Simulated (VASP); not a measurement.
# O2 in VASP: single point with r2SCAN

Aim: the single point of O2 with r2SCAN.

Everything below comes from runs of VASP 6.6.1. Logs are shortened: lines on timing, memory, paths and dates and some standing lists are left out, and cuts for length are marked.

## (1) The cell of the first run

The cell holds a molecule in a box, 2 atoms: a = 9.000 Å, b = 9.500 Å, c = 10.000 Å, α = 90.00°, β = 90.00°, γ = 90.00°.

## (2) Single point, r2SCAN, collinear spin, ferromagnetic start

The input, POSCAR:

```
O
1.0
    9.0000000000      0.0000000000      0.0000000000
    0.0000000000      9.5000000000      0.0000000000
    0.0000000000      0.0000000000     10.0000000000
O
2
Direct
    0.5000000000      0.5000000000      0.4397319436
    0.5000000000      0.5000000000      0.5602680564
```

The input, INCAR.step1:

```
SYSTEM = O
  PREC = Accurate
  ENCUT = 580
  ISMEAR = 0
  SIGMA = 0.02
  LREAL = .False.
  LASPH = .True.
  NELM = 200
  ISPIN = 2
  MAGMOM = 1 1
  NBANDS = 17
  GGA = PE
  ALGO = Normal
  EDIFF = 1E-5
  LWAVE = .True.
  LCHARG = .False.
  GGA_COMPAT = .False.
  NELMDL = -8
```

The input, INCAR.step2:

```
SYSTEM = O
  PREC = Accurate
  ENCUT = 580
  EDIFF = 1E-6
  ISMEAR = 0
  SIGMA = 0.02
  LREAL = .False.
  LASPH = .True.
  NELM = 200
  ALGO = Normal
  ISIF = 2
  LWAVE = .False.
  LCHARG = .False.
  ISPIN = 2
  MAGMOM = 1 1
  LORBIT = 11
  METAGGA = R2SCAN
  LMIXTAU = .True.
  NBANDS = 17
  ISTART = 1
  GGA_COMPAT = .False.
```

The input, KPOINTS:

```
regular mesh
0
Gamma
  1 1 1
  0 0 0
```

Potentials or basis: VASP PAW PBE potentials, release 64 (O).

Launch:

```sh
> cat potpaw_PBE.64/O/POTCAR > POTCAR
> cp INCAR.step1 INCAR
> mpirun -np 1 vasp_gam > vasp.out
> cp INCAR.step2 INCAR
> mpirun -np 1 vasp_gam > vasp.out
```

OUTCAR:

```text
SYSTEM = O
   PREC = Accurate
   ENCUT = 580
   EDIFF = 1E-6
   ISMEAR = 0
   LREAL = .False.
   LASPH = .True.
   NELM = 200
   ISIF = 2
   ISPIN = 2
   LORBIT = 11
   METAGGA = R2SCAN
   ISTART = 1

 ion  position               nearest neighbor table
   1  0.500  0.500  0.440-   2 1.21
   2  0.500  0.500  0.560-   1 1.21

  LATTYP: Found a simple orthorhombic cell.
 ALAT       =     9.0000000000
 B/A-ratio  =     1.0555555556
 C/A-ratio  =     1.1111111111

  Lattice vectors:

 A1 = (   9.0000000000,   0.0000000000,   0.0000000000)
 A2 = (   0.0000000000,   9.5000000000,   0.0000000000)
 A3 = (   0.0000000000,   0.0000000000,  10.0000000000)

Analysis of symmetry for initial positions (statically):
=====================================================================
 Subroutine PRICEL returns:
 Original cell was already a primitive cell.

 Routine SETGRP: Setting up the symmetry group for a
 simple orthorhombic supercell.

 Subroutine GETGRP returns: Found  8 space group operations
 (whereof  8 operations were pure point group operations)
 out of a pool of  8 trial point group operations.

The static configuration has the point symmetry D_2h.

Analysis of symmetry for dynamics (positions and initial velocities):
=====================================================================
 Subroutine PRICEL returns:
 Original cell was already a primitive cell.

 Routine SETGRP: Setting up the symmetry group for a
 simple orthorhombic supercell.

 Subroutine GETGRP returns: Found  8 space group operations
 (whereof  8 operations were pure point group operations)
 out of a pool of  8 trial point group operations.

The dynamic configuration has the point symmetry D_2h.

Analysis of structural, dynamic, and magnetic symmetry:
=====================================================================
 Subroutine PRICEL returns:
 Original cell was already a primitive cell.

 Routine SETGRP: Setting up the symmetry group for a
 simple orthorhombic supercell.

 Subroutine GETGRP returns: Found  8 space group operations
 (whereof  8 operations were pure point group operations)
 out of a pool of  8 trial point group operations.

The overall configuration has the point symmetry D_2h.

 Subroutine INISYM returns: Found  8 space group operations
 (whereof  8 operations are pure point group operations),
 and found     1 'primitive' translations

----------------------------------------------------------------------------------------

                                     Primitive cell

  volume of cell :     855.0000

  direct lattice vectors                    reciprocal lattice vectors
     9.000000000  0.000000000  0.000000000     0.111111111  0.000000000  0.000000000
     0.000000000  9.500000000  0.000000000     0.000000000  0.105263158  0.000000000
     0.000000000  0.000000000 10.000000000     0.000000000  0.000000000  0.100000000

  length of vectors
     9.000000000  9.500000000 10.000000000     0.111111111  0.105263158  0.100000000

  position of ions in fractional coordinates (direct lattice)
     0.500000000  0.500000000  0.439731944
     0.500000000  0.500000000  0.560268056

  ion indices of the primitive-cell ions
   primitive index   ion index
                 1           1
                 2           2

----------------------------------------------------------------------------------------

 KPOINTS: regular mesh

Automatic generation of k-mesh.
 Grid dimensions read from file:
 generate k-points for:    1    1    1

 Generating k-lattice:

  Cartesian coordinates                     Fractional coordinates (reciprocal lattice)
     0.111111111  0.000000000  0.000000000     1.000000000  0.000000000  0.000000000
     0.000000000  0.105263158  0.000000000     0.000000000  1.000000000  0.000000000
     0.000000000  0.000000000  0.100000000     0.000000000  0.000000000  1.000000000

  Length of vectors
     0.111111111  0.105263158  0.100000000

  Shift w.r.t. Gamma in fractional coordinates (k-lattice)
     0.000000000  0.000000000  0.000000000

 Subroutine IBZKPT returns following result:
 ===========================================

 Found      1 irreducible k-points:

 Following reciprocal coordinates:
            Coordinates               Weight
  0.000000  0.000000  0.000000      1.000000
   k-points           NKPTS =      1   k-points in BZ     NKDIM =      1   number of bands    NBANDS=     17
   number of dos      NEDOS =    301   number of ions     NIONS =      2
   total plane-waves  NPLWV = 460800
   dimension x,y,z NGX =    72 NGY =   80 NGZ =   80
   dimension x,y,z NGXF=   144 NGYF=  160 NGZF=  160
   ions per type =               2
   NGX,Y,Z   is equivalent  to a cutoff of  13.30, 14.00, 13.30 a.u.
   NGXF,Y,Z  is equivalent  to a cutoff of  26.60, 28.00, 26.60 a.u.
 SYSTEM =  O
   PREC   = accura    normal or accurate (medium, high low for compatibility)
   ISTART =      1    job   : 0-new  1-cont  2-samecut
   ICHARG =      0    charge: 1-file 2-atom 10-const
   ISPIN  =      2    spin polarized calculation?
   LNONCOLLINEAR =      F non collinear calculations
   LSORBIT =      F    spin-orbit coupling
   LASPH  =      T    aspherical Exc in radial PAW
   ENCUT  =  580.0 eV  42.63 Ry    6.53 a.u.  17.67 18.65 19.64*2*pi/ulx,y,z
   NELM   =    200;   NELMIN=  2; NELMDL=  0     # of ELM steps
   EDIFF  = 0.1E-05   stopping-criterion for ELM
   LREAL  =      F    real-space projection
   EDIFFG = 0.1E-04   stopping-criterion for IOM
   NSW    =      0    number of steps for IOM
   IBRION =     -1    ionic relax: 0-MD 1-quasi-New 2-CG
   NFREE  =      0    steps in history (QN), initial steepest desc. (CG)
   ISIF   =      2    stress and relaxation
   ISYM   =      2    0-nonsym 1-usesym 2-fastsym
   POTIM  = 0.5000    time-step for ionic-motion
   TEBEG  =    0.0;   TEEND  =   0.0 temperature during run
   PSTRESS=    0.0 pullay stress
   NELECT =      12.0000    total number of electrons
   NUPDOWN=      -1.0000    fix difference up-down
   EMIN   =  10.00;   EMAX   =-10.00  energy-range for DOS
   EFERMI =   0.00;   METHOD = LEGACY
   ISMEAR =     0;   SIGMA  =   0.02  broadening in eV -4-tet -1-fermi 0-gaus
   EFERMI_NEDOS =   21; number of points for ismear=-14 and -15
   IALGO  =     38    algorithm
   IMIX   =      4    mixing-type and parameters
     AMIX     =   0.40;   BMIX     =  1.00
     AMIX_MAG =   1.60;   BMIX_MAG =  1.00
  volume/ion in A,a.u.               =     427.50      2884.91
  Fermi-wavevector in a.u.,A,eV,Ry     =   0.394893  0.746240  2.121703  0.155941
  Thomas-Fermi vector in A             =   1.339966
   LORBIT       =     11    0 simple, 1 ext, 2 COOP (PROOUT), +10 PAW based schemes
   METAGGA = R2SCAN    functional components
   LHFCALC =     F    Hartree Fock is set to
   AEXX    =    0.0000 exact exchange contribution
   IVDW    =     0    specifies the selected vdW correction
   LEPSILON=     F    determine dielectric tensor
   LRPA    =     F    only Hartree local field effects (RPA)
 spin polarized calculation
 Gauss-broadening in eV      SIGMA  =   0.02
  energy-cutoff  :      580.00
  volume of cell :      855.00
 maximum number of plane-waves:     13575
 NGX is ok and might be reduce to    70

 number of electron      12.0000001 magnetization       2.0000000

 Free energy of the ion-electron system (eV)
  ---------------------------------------------------
  ext. energy  EPLUGINS =         0.00000000
  ---------------------------------------------------
  free energy    TOTEN  =       -11.85595782 eV

  energy without entropy =      -11.85595782  energy(sigma->0) =      -11.85595782

 E-fermi :  -7.1353     XC(G=0):  -0.4112

 val. band max:       -7.2944213557   @ k =   0.0000   0.0000   0.0000
 cond. band min:      -3.8403002625   @ k =   0.0000   0.0000   0.0000
 fundamental gap:      3.4541210932
 Fermi energy:        -7.1352774692

 spin component 1

 k-point     1 :       0.0000    0.0000    0.0000
  band No.  band energies     occupation
      1     -34.5394      1.00000
      2     -21.7326      1.00000
      3     -14.1901      1.00000
      4     -14.1901      1.00000
      5     -13.8965      1.00000
      6      -7.2944      1.00000
      7      -7.2944      1.00000
      8       0.0674      0.00000
      9       1.4254      0.00000
     10       1.5530      0.00000
     11       1.6747      0.00000
     12       1.7746      0.00000
     13       1.8585      0.00000
     14       1.9843      0.00000
     15       2.8635      0.00000
     16       3.1842      0.00000
     17       3.1969      0.00000
 Fermi energy:        -7.1352774692

 spin component 2

 k-point     1 :       0.0000    0.0000    0.0000
  band No.  band energies     occupation
      1     -33.1685      1.00000
      2     -19.3011      1.00000
      3     -12.7920      1.00000
      4     -11.6908      1.00000
      5     -11.6907      1.00000
      6      -3.8403      0.00000
      7      -3.8403      0.00000
      8       0.1319      0.00000
      9       1.5859      0.00000
     10       1.5918      0.00000
     11       1.7514      0.00000
     12       1.8193      0.00000
     13       1.9409      0.00000
     14       2.0815      0.00000
     15       3.2234      0.00000
     16       3.2570      0.00000
     17       3.2811      0.00000

------------------------ aborting loop because EDIFF is reached ----------------------------------------

  FORCE on cell =-STRESS in cart. coord.  units (eV):
  Direction    XX          YY          ZZ          XY          YZ          ZX
  --------------------------------------------------------------------------------------
  -------------------------------------------------------------------------------------
  Total       -0.0658157     -0.0684724      1.6146769      0.0000000      0.0000000      0.0000000
  in kB       -0.1233316     -0.1283098      3.0257294      0.0000000      0.0000000      0.0000000
  external PRESSURE =       0.9246960 kB  Pullay stress =       0.0000000 kB

 VOLUME and BASIS-vectors are now :
 -----------------------------------------------------------------------------
  energy-cutoff  :      580.00
  volume of cell :      855.00
      direct lattice vectors                 reciprocal lattice vectors
     9.000000000  0.000000000  0.000000000     0.111111111  0.000000000  0.000000000
     0.000000000  9.500000000  0.000000000     0.000000000  0.105263158  0.000000000
     0.000000000  0.000000000 10.000000000     0.000000000  0.000000000  0.100000000

 POSITION                                       TOTAL-FORCE (eV/Angst)
 -----------------------------------------------------------------------------------
      4.50000      4.75000      4.39732         0.000000      0.000000     -1.417940
      4.50000      4.75000      5.60268         0.000000      0.000000      1.417940
 -----------------------------------------------------------------------------------
    total drift:                                0.000000      0.000000     -0.000000

  FREE ENERGIE OF THE ION-ELECTRON SYSTEM (eV)
  ---------------------------------------------------
  free  energy   TOTEN  =       -11.8559578189 eV

  energy  without entropy=      -11.8559578189  energy(sigma->0) =      -11.85595782

 total charge

# of ion       s       p       d       tot
------------------------------------------
    1        1.612   3.331   0.000   4.942
    2        1.612   3.331   0.000   4.942
--------------------------------------------------
tot          3.223   6.661   0.000   9.884

 magnetization (x)

# of ion       s       p       d       tot
------------------------------------------
    1        0.015   0.816   0.000   0.831
    2        0.015   0.816   0.000   0.831
--------------------------------------------------
tot          0.030   1.632   0.000   1.661
```

Wall time 5.9 min (1 thread of Intel Xeon 8481C, shared host); peak memory 1.4 GiB.

What came out:

* Free energy: -11.8560 eV
* Largest force: 1.418 eV/Å
* Gap between the frontier levels: 3.45 eV
* Net moment: 2.00 μB per cell
* Site moments: O +0.83 μB
* Valence electrons inside the program's atomic spheres: O 4.94

Forces on the atoms (eV/Å):
```
O    0.000  0.000 -1.418
O    0.000  0.000  1.418
```

Levels at points of the mesh, in eV from the valence-band top:
Spin up:
| k point | band 3 | band 4 | band 5 | band 6 | band 7 | band 8 | band 9 | band 10 | band 11 | band 12 |
| --- | --- | --- | --- | --- | --- | --- | --- | --- | --- | --- |
| (0.00, 0.00, 0.00) | -6.90 | -6.90 | -6.60 | 0.00 | 0.00 | 7.36 | 8.72 | 8.85 | 8.97 | 9.07 |
Spin down:
```
           k point  band 3  band 4  band 5  band 6  band 7  band 8
(0.00, 0.00, 0.00)   -5.50   -4.40   -4.40    3.45    3.45    7.43
```

Caveat: the standard files for N, O and F lose accuracy on very short bonds; the PAW data sets were made with another functional, which shifts forces and pressure a little.
